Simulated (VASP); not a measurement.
# RuF2 in VASP: further runs

The runs below take RuF2 through single point, with PBE, r2SCAN.

Everything below comes from runs of VASP 6.6.1. Logs are shortened: lines on timing, memory, paths and dates and some standing lists are left out, and cuts for length are marked.

### 1 The cell of the first run

The cell holds a slab with vacuum, 3 atoms: a = 3.263 Å, b = 3.263 Å, c = 28.418 Å, α = 90.00°, β = 90.00°, γ = 120.00°.

### 2 Single point, PBE

INCAR

```
  PREC = Accurate
  ENCUT = 520
  EDIFF = 1E-6
  ISMEAR = -1
  SIGMA = 0.02
  LREAL = False
  LASPH = True
  NELM = 80
  ALGO = Normal
  ISIF = 2
  LWAVE = False
  LCHARG = False
  LDIPOL = True
  IDIPOL = 3
  DIPOL = 0.5 0.5 0.317
  GGA = PE
  NBANDS = 21
```

KPOINTS

```
Automatic mesh
0
Gamma
  12 12 1
```

POSCAR

```
RuF2
1.0
    3.2631336991      0.0000000000      0.0000000000
   -1.6315668496      2.8259566794      0.0000000000
    0.0000000000      0.0000000000     28.4175832864
Ru F
1 2
Direct
    0.0000000000      0.0000000000      0.3167053267
    0.3333333333      0.6666666667      0.3513586094
    0.6666666667      0.3333333333      0.2820520441
```

Potentials or basis: VASP PAW PBE potentials, release 64 (Ru_pv, F).

The run is started by

```
$ cat potpaw_PBE.64/Ru_pv/POTCAR potpaw_PBE.64/F/POTCAR > POTCAR
$ mpirun -np 1 vasp_std > vasp.out
```

OUTCAR:

```text
PREC = Accurate
   ENCUT = 520
   EDIFF = 1E-6
   ISMEAR = -1
   LREAL = False
   LASPH = True
   NELM = 80
   ISIF = 2
   GGA = PE

 ion  position               nearest neighbor table
   1  0.000  0.000  0.317-   3 2.13   3 2.13   3 2.13   2 2.13   2 2.13   2 2.13
   2  0.333  0.667  0.351-   1 2.13   1 2.13   1 2.13
   3  0.667  0.333  0.282-   1 2.13   1 2.13   1 2.13

  LATTYP: Found a hexagonal cell.
 ALAT       =     3.2631336991
 C/A-ratio  =     8.7086788060

  Lattice vectors:

 A1 = (   3.2631336991,   0.0000000000,   0.0000000000)
 A2 = (  -1.6315668496,   2.8259566794,   0.0000000000)
 A3 = (   0.0000000000,   0.0000000000,  28.4175832864)

Analysis of symmetry for initial positions (statically):
=====================================================================
 Subroutine PRICEL returns:
 Original cell was already a primitive cell.

 Routine SETGRP: Setting up the symmetry group for a
 hexagonal supercell.

 Subroutine GETGRP returns: Found 12 space group operations
 (whereof  6 operations were pure point group operations)
 out of a pool of 24 trial point group operations.

The static configuration has the point symmetry C_3v.
 The point group associated with its full space group is D_3d.

Analysis of symmetry for dynamics (positions and initial velocities):
=====================================================================
 Subroutine PRICEL returns:
 Original cell was already a primitive cell.

 Routine SETGRP: Setting up the symmetry group for a
 hexagonal supercell.

 Subroutine GETGRP returns: Found 12 space group operations
 (whereof  6 operations were pure point group operations)
 out of a pool of 24 trial point group operations.

The dynamic configuration has the point symmetry C_3v.
 The point group associated with its full space group is D_3d.

 Subroutine INISYM returns: Found 12 space group operations
 (whereof  6 operations are pure point group operations),
 and found     1 'primitive' translations

----------------------------------------------------------------------------------------

                                     Primitive cell

  volume of cell :     262.0520

  direct lattice vectors                    reciprocal lattice vectors
     3.263133699  0.000000000  0.000000000     0.306453885  0.176931233  0.000000000
    -1.631566850  2.825956679  0.000000000     0.000000000  0.353862466  0.000000000
     0.000000000  0.000000000 28.417583286     0.000000000  0.000000000  0.035189481

  length of vectors
     3.263133699  3.263133699 28.417583286     0.353862466  0.353862466  0.035189481

  position of ions in fractional coordinates (direct lattice)
     0.000000000  0.000000000  0.316705327
     0.333333333  0.666666667  0.351358609
     0.666666667  0.333333333  0.282052044

  ion indices of the primitive-cell ions
   primitive index   ion index
                 1           1
                 2           2
                 3           3

----------------------------------------------------------------------------------------

 KPOINTS: Automatic mesh

Automatic generation of k-mesh.
 Grid dimensions read from file:
 generate k-points for:   12   12    1

 Generating k-lattice:

  Cartesian coordinates                     Fractional coordinates (reciprocal lattice)
     0.025537824  0.014744269  0.000000000     0.083333333  0.000000000  0.000000000
     0.000000000  0.029488539  0.000000000     0.000000000  0.083333333  0.000000000
     0.000000000  0.000000000  0.035189481     0.000000000  0.000000000  1.000000000

  Length of vectors
     0.029488539  0.029488539  0.035189481

  Shift w.r.t. Gamma in fractional coordinates (k-lattice)
     0.000000000  0.000000000  0.000000000

 Subroutine IBZKPT returns following result:
 ===========================================

 Found     19 irreducible k-points:

 Following reciprocal coordinates:
            Coordinates               Weight
  0.000000  0.000000  0.000000      1.000000
  0.083333  0.000000  0.000000      6.000000
  0.166667 -0.000000  0.000000      6.000000
  0.250000  0.000000  0.000000      6.000000
  0.333333 -0.000000  0.000000      6.000000
  0.416667 -0.000000  0.000000      6.000000
[... 11 lines left out ...]
  0.333333  0.250000  0.000000     12.000000
  0.333333  0.333333  0.000000      2.000000
   k-points           NKPTS =     19   k-points in BZ     NKDIM =     19   number of bands    NBANDS=     21
   number of dos      NEDOS =    301   number of ions     NIONS =      3
   total plane-waves  NPLWV = 124416
   dimension x,y,z NGX =    24 NGY =   24 NGZ =  216
   dimension x,y,z NGXF=    48 NGYF=   48 NGZF=  432
   ions per type =               1   2
   NGX,Y,Z   is equivalent  to a cutoff of  12.23, 12.23, 12.64 a.u.
   NGXF,Y,Z  is equivalent  to a cutoff of  24.45, 24.45, 25.27 a.u.
 SYSTEM =  unknown system
   PREC   = accura    normal or accurate (medium, high low for compatibility)
   ISTART =      0    job   : 0-new  1-cont  2-samecut
   ICHARG =      2    charge: 1-file 2-atom 10-const
   ISPIN  =      1    spin polarized calculation?
   LNONCOLLINEAR =      F non collinear calculations
   LSORBIT =      F    spin-orbit coupling
   LASPH  =      T    aspherical Exc in radial PAW
   ENCUT  =  520.0 eV  38.22 Ry    6.18 a.u.   6.07  6.07 52.84*2*pi/ulx,y,z
   NELM   =     80;   NELMIN=  2; NELMDL= -5     # of ELM steps
   EDIFF  = 0.1E-05   stopping-criterion for ELM
   LREAL  =      F    real-space projection
   EDIFFG = 0.1E-04   stopping-criterion for IOM
   NSW    =      0    number of steps for IOM
   IBRION =     -1    ionic relax: 0-MD 1-quasi-New 2-CG
   NFREE  =      0    steps in history (QN), initial steepest desc. (CG)
   ISIF   =      2    stress and relaxation
   ISYM   =      2    0-nonsym 1-usesym 2-fastsym
   POTIM  = 0.5000    time-step for ionic-motion
   TEBEG  =    0.0;   TEEND  =   0.0 temperature during run
   PSTRESS=    0.0 pullay stress
   NELECT =      28.0000    total number of electrons
   NUPDOWN=      -1.0000    fix difference up-down
   EMIN   =  10.00;   EMAX   =-10.00  energy-range for DOS
   EFERMI =   0.00;   METHOD = LEGACY
   ISMEAR =    -1;   SIGMA  =   0.02  broadening in eV -4-tet -1-fermi 0-gaus
   EFERMI_NEDOS =   21; number of points for ismear=-14 and -15
   IALGO  =     38    algorithm
   IMIX   =      4    mixing-type and parameters
     AMIX     =   0.40;   BMIX     =  1.00
     AMIX_MAG =   1.60;   BMIX_MAG =  1.00
  volume/ion in A,a.u.               =      87.35       589.47
  Fermi-wavevector in a.u.,A,eV,Ry     =   0.776840  1.468015  8.210853  0.603481
  Thomas-Fermi vector in A             =   1.879402
   LORBIT       =      0    0 simple, 1 ext, 2 COOP (PROOUT), +10 PAW based schemes
   GGA     = PE    functional components
   LHFCALC =     F    Hartree Fock is set to
   AEXX    =    0.0000 exact exchange contribution
   IVDW    =     0    specifies the selected vdW correction
   LEPSILON=     F    determine dielectric tensor
   LRPA    =     F    only Hartree local field effects (RPA)
 non-spin polarized calculation
  energy-cutoff  :      520.00
  volume of cell :      262.05
 maximum number of plane-waves:      7146
   NGX = 13   NGY = 13   NGZ =105

 dipolmoment           0.000000      0.000000     -0.000005 electrons x Angstroem

 number of electron      28.0000014 magnetization

 dipolmoment           0.000000      0.000000      0.000002 electrons x Angstroem

 Free energy of the ion-electron system (eV)
  ---------------------------------------------------
  ext. energy  EPLUGINS =         0.00000000
  ---------------------------------------------------
  free energy    TOTEN  =       -15.34249787 eV

  energy without entropy =      -15.34249787  energy(sigma->0) =      -15.34249787

 E-fermi :  -3.2642     XC(G=0):  -1.8913

 val. band max:       -3.6305151629   @ k =   0.0000   0.0000   0.0000
 cond. band min:      -2.8737759423   @ k =   0.5000   0.0000   0.0000
 fundamental gap:      0.7567392206
 Fermi energy:        -3.2642091637

 k-point     1 :       0.0000    0.0000    0.0000
  band No.  band energies     occupation
      1     -46.1819      2.00000
      2     -46.1819      2.00000
      3     -45.8608      2.00000
      4     -29.1186      2.00000
      5     -28.4680      2.00000
      6     -11.6195      2.00000
[... 13 lines left out ...]
     20       1.7298      0.00000
     21       1.7524      0.00000

 k-point     2 :       0.0833    0.0000    0.0000
  band No.  band energies     occupation
      1     -46.1925      2.00000
      2     -46.1841      2.00000
      3     -45.8588      2.00000
      4     -29.0889      2.00000
      5     -28.4842      2.00000
      6     -11.6076      2.00000
[... 13 lines left out ...]
     20       1.8663      0.00000
     21       1.8839      0.00000

 k-point     3 :       0.1667   -0.0000    0.0000
  band No.  band energies     occupation
      1     -46.2211      2.00000
      2     -46.1899      2.00000
      3     -45.8531      2.00000
      4     -29.0082      2.00000
      5     -28.5271      2.00000
      6     -11.5626      2.00000
[... 13 lines left out ...]
     20       2.2682      0.00000
     21       2.2780      0.00000
[... 337 lines left out ...]
 k-point    18 :       0.3333    0.2500    0.0000
  band No.  band energies     occupation
      1     -46.3071      2.00000
      2     -46.2608      2.00000
      3     -45.8268      2.00000
      4     -28.6981      2.00000
      5     -28.6542      2.00000
      6     -11.4368      2.00000
[... 13 lines left out ...]
     20       6.2384      0.00000
     21       6.3570      0.00000

 k-point    19 :       0.3333    0.3333    0.0000
  band No.  band energies     occupation
      1     -46.2871      2.00000
      2     -46.2871      2.00000
      3     -45.8257      2.00000
      4     -28.6725      2.00000
      5     -28.6725      2.00000
      6     -11.2164      2.00000
[... 13 lines left out ...]
     20       5.8115      0.00000
     21       7.1691      0.00000

------------------------ aborting loop because EDIFF is reached ----------------------------------------

 vacuum level on the upper side and lower side of the slab       (xc-potential included)        -0.007        -0.007

  FORCE on cell =-STRESS in cart. coord.  units (eV):
  Direction    XX          YY          ZZ          XY          YZ          ZX
  --------------------------------------------------------------------------------------
  -------------------------------------------------------------------------------------
  Total        0.0837236      0.0837236     -0.0511903     -0.0000000      0.0000000     -0.0000000
  in kB        0.5118835      0.5118835     -0.3129759     -0.0000000      0.0000000     -0.0000000
  external PRESSURE =       0.2369304 kB  Pullay stress =       0.0000000 kB

 VOLUME and BASIS-vectors are now :
 -----------------------------------------------------------------------------
  energy-cutoff  :      520.00
  volume of cell :      262.05
      direct lattice vectors                 reciprocal lattice vectors
     3.263133699  0.000000000  0.000000000     0.306453885  0.176931233  0.000000000
    -1.631566850  2.825956679  0.000000000     0.000000000  0.353862466  0.000000000
     0.000000000  0.000000000 28.417583286     0.000000000  0.000000000  0.035189481

 POSITION                                       TOTAL-FORCE (eV/Angst)
 -----------------------------------------------------------------------------------
      0.00000      0.00000      9.00000         0.000000     -0.000000     -0.000000
     -0.00000      1.88397      9.98476         0.000000     -0.000000      0.025817
      1.63157      0.94199      8.01524        -0.000000      0.000000     -0.025817
 -----------------------------------------------------------------------------------
    total drift:                                0.000000      0.000000     -0.000136

  FREE ENERGIE OF THE ION-ELECTRON SYSTEM (eV)
  ---------------------------------------------------
  free  energy   TOTEN  =       -15.3424978708 eV

  energy  without entropy=      -15.3424978703  energy(sigma->0) =      -15.34249787

 vacuum level on the upper side and lower side of the slab         1.470         1.470
```

It took 3.8 min on 1 thread of Oxide Virtual Turin-like, shared host; peak memory 0.35 GiB.

Results:

```
Free energy            : -15.3425 eV
Largest force          : 0.026 eV/Å
Band gap on the k mesh : 0.76 eV (least direct gap 1.01 eV)
```

Forces in eV/Å, atoms in the order of the input:
```
Ru   0.000  0.000  0.000
F    0.000  0.000  0.026
F    0.000  0.000 -0.026
```

Levels at points of the mesh, in eV from the valence-band top:
| k point | band 11 | band 12 | band 13 | band 14 | band 15 | band 16 | band 17 | band 18 |
| --- | --- | --- | --- | --- | --- | --- | --- | --- |
| (0.00, 0.00, 0.00) | -5.82 | -0.97 | -0.97 | 0.00 | 1.64 | 1.64 | 2.32 | 4.24 |
| (0.50, 0.00, 0.00) | -5.97 | -0.96 | -0.40 | -0.25 | 0.76 | 1.65 | 7.29 | 7.99 |

### 3 Single point, r2SCAN

This run uses another cell than the first one.

POSCAR

```
RuF2
1.0
    3.2271192461      0.0000000000      0.0000000000
   -1.6135596231      2.7947672482      0.0000000000
    0.0000000000      0.0000000000     28.4175832864
Ru F
1 2
Direct
    0.0000000000      0.0000000000      0.3167053267
    0.3333333333      0.6666666667      0.3516363964
    0.6666666667      0.3333333333      0.2817742571
```

INCAR.step1

```
SYSTEM = RuF2
ALGO = Normal ; DIPOL = 0.5 0.5 0.317
EDIFF = 1E-4 ; ENCUT = 520
GGA = PE ; IDIPOL = 3
ISMEAR = -1 ; LASPH = .TRUE.
LCHARG = .FALSE. ; LDIPOL = .TRUE.
LREAL = .FALSE. ; LWAVE = .TRUE.
NBANDS = 21 ; NELM = 60
PREC = Accurate ; SIGMA = 0.02
```

INCAR.step2

```
SYSTEM = RuF2
ALGO = Normal ; DIPOL = 0.5 0.5 0.317
EDIFF = 1E-6 ; ENCUT = 520
IDIPOL = 3 ; ISIF = 2
ISMEAR = -1 ; ISTART = 1
LASPH = .TRUE. ; LCHARG = .FALSE.
LDIPOL = .TRUE. ; LMIXTAU = .TRUE.
LREAL = .FALSE. ; LWAVE = .FALSE.
METAGGA = R2SCAN ; NBANDS = 21
NELM = 60 ; PREC = Accurate
SIGMA = 0.02
```

KPOINTS

```
k-points
0
G
  12 12 1
  0 0 0
```

Potentials or basis: VASP PAW PBE potentials, release 64 (Ru_pv, F).

The run is started by

```
$ cat potpaw_PBE.64/Ru_pv/POTCAR potpaw_PBE.64/F/POTCAR > POTCAR
$ cp INCAR.step1 INCAR
$ mpirun -np 1 vasp_std > vasp.out
$ cp INCAR.step2 INCAR
$ mpirun -np 1 vasp_std > vasp.out
```

It took 16 min on 1 thread of Oxide Virtual Turin-like, shared host; peak memory 0.39 GiB.

Results (log left out):

```
Free energy            : -35.0559 eV
Largest force          : 0.070 eV/Å
Band gap on the k mesh : 1.50 eV (least direct gap 1.76 eV)
```

Forces in eV/Å, atoms in the order of the input:
```
Ru   0.000  0.000  0.000
F    0.000  0.000  0.070
F    0.000  0.000 -0.070
```

Levels at points of the mesh, in eV from the valence-band top:
```
           k point  band 11  band 12  band 13  band 14  band 15  band 16  band 17  band 18
(0.00, 0.00, 0.00)    -6.00    -0.99    -0.99     0.00     2.31     2.31     3.02     5.00
(0.50, 0.00, 0.00)    -6.16    -1.00    -0.40    -0.25     1.51     2.37     8.14     9.01
```

Caveat: the PAW data sets were made with another functional, which shifts forces and pressure a little.

### 4 Single point, r2SCAN

This run uses another cell than the first one.

POSCAR is that of step 3.

INCAR.step1

```
SYSTEM = RuF2
ALGO = Normal
DIPOL = 0.5 0.5 0.317
EDIFF = 1E-4
ENCUT = 520
GGA = PE
IDIPOL = 3
ISMEAR = 0
LASPH = .True.
LCHARG = .False.
LDIPOL = .True.
LREAL = .False.
LWAVE = .True.
NBANDS = 21
NELM = 100
PREC = Accurate
SIGMA = 0.01
```

INCAR.step2

```
SYSTEM = RuF2
ALGO = Normal
DIPOL = 0.5 0.5 0.317
EDIFF = 1E-7
ENCUT = 520
IDIPOL = 3
ISIF = 2
ISMEAR = 0
ISTART = 1
LASPH = .True.
LCHARG = .True.
LDIPOL = .True.
LELF = .True.
LMIXTAU = .True.
LREAL = .False.
LVACPOTAV = .True.
LVHAR = .True.
LWAVE = .False.
METAGGA = R2SCAN
NBANDS = 21
NELM = 100
PREC = Accurate
SIGMA = 0.01
```

KPOINTS

```
k-points
0
Gamma
  12 12 1
  0 0 0
```

The run is started by

```
$ cat potpaw_PBE.64/Ru_pv/POTCAR potpaw_PBE.64/F/POTCAR > POTCAR
$ cp INCAR.step1 INCAR
$ mpirun -np 1 vasp_std > vasp.out
$ cp INCAR.step2 INCAR
$ mpirun -np 1 vasp_std > vasp.out
```

Run time: 19 min. Hardware: 1 thread of Oxide Virtual Turin-like, shared host; peak memory 0.4 GiB.

It converged, with:

```
Free energy                            : -35.0559 eV
Largest force                          : 0.070 eV/Å
Band gap on the k mesh                 : 1.50 eV (least direct gap 1.76 eV)
Ionisation potential of the upper face : 5.43 eV
```

Forces in eV/Å, atoms in the order of the input:
```
Ru   0.000  0.000  0.000
F    0.000  0.000  0.070
F    0.000  0.000 -0.070
```

Levels at points of the mesh, in eV from the valence-band top:
| k point | band 12 | band 13 | band 14 | band 15 | band 16 | band 17 |
| --- | --- | --- | --- | --- | --- | --- |
| (0.00, 0.00, 0.00) | -0.99 | -0.99 | 0.00 | 2.31 | 2.31 | 3.02 |
| (0.50, 0.00, 0.00) | -1.00 | -0.40 | -0.25 | 1.51 | 2.37 | 8.14 |

Caveat: the PAW data sets were made with another functional, which shifts forces and pressure a little.

### 5 The runs side by side

```csv
level,cell,smearing,gap on the mesh (eV),largest force (eV/Å)
PBE,"a = 3.263, b = 3.263, c = 28.418 Å, angles 90.0, 90.0, 120.0°, 3 atoms, atomic positions A",fermi-dirac 0.02 eV,0.76,0.03
r2SCAN,"a = 3.227, b = 3.227, c = 28.418 Å, angles 90.0, 90.0, 120.0°, 3 atoms, atomic positions B",fermi-dirac 0.02 eV,1.50,0.07
r2SCAN,"a = 3.227, b = 3.227, c = 28.418 Å, angles 90.0, 90.0, 120.0°, 3 atoms, atomic positions B",gaussian 0.01 eV,1.50,0.07
```

Alike in all rows: task single point; potentials or basis VASP PAW PBE potentials, release 64 (Ru_pv, F); no spin polarisation; k mesh 12 × 12 × 1; cutoff (eV) 520.

Caveats: the PAW data sets were made with another functional, which shifts forces and pressure a little (at least some runs).

Total energies depend on the potentials used, so only differences within one code and one set of settings carry meaning.
